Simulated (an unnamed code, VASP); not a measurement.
# ZnO: VASP beside the unnamed code

```xyz
4
Lattice="3.2709 0.0000 0.0000 -1.6355 2.8327 0.0000 0.0000 0.0000 5.1513" Properties=species:S:1:pos:R:3 pbc="T T T"
Zn    0.0000    1.8885   -0.0268
Zn    1.6355    0.9442    2.5488
O     0.0000    1.8885    1.9586
O     1.6355    0.9442    4.5342
```

Change from the starting cell: epitaxial_xy strain +1.1%.

Alike in both runs: task single point; functional HSE06; k mesh 6 × 6 × 4; no spin polarisation.

```csv
,VASP,unnamed code
version,VASP 6.6.1,unnamed code
potentials or method,"VASP PAW PBE potentials, release 64 (Zn, O)","plane waves, PAW"
plane-wave cutoff (eV),520,420
occupations,"gaussian, width 0.01 eV",fixed
valence electrons in the cell,36,36
```

```csv
,VASP,unnamed code,unnamed code less VASP
gap on the k mesh at the Fermi level (eV),2.49,2.54,+0.046
pressure (GPa),1.2,0.0,-1.14
"traceless stress, the component that is largest in VASP (GPa)",1.55,1.54,-0.016
rms of the force components (eV/Å),0.006,0.004,-0.0029
```

Atom by atom the forces differ by 0.003 eV/Å (rms over components). The unnamed code's warnings: stress exchange threshold loose, stress scf threshold loose.
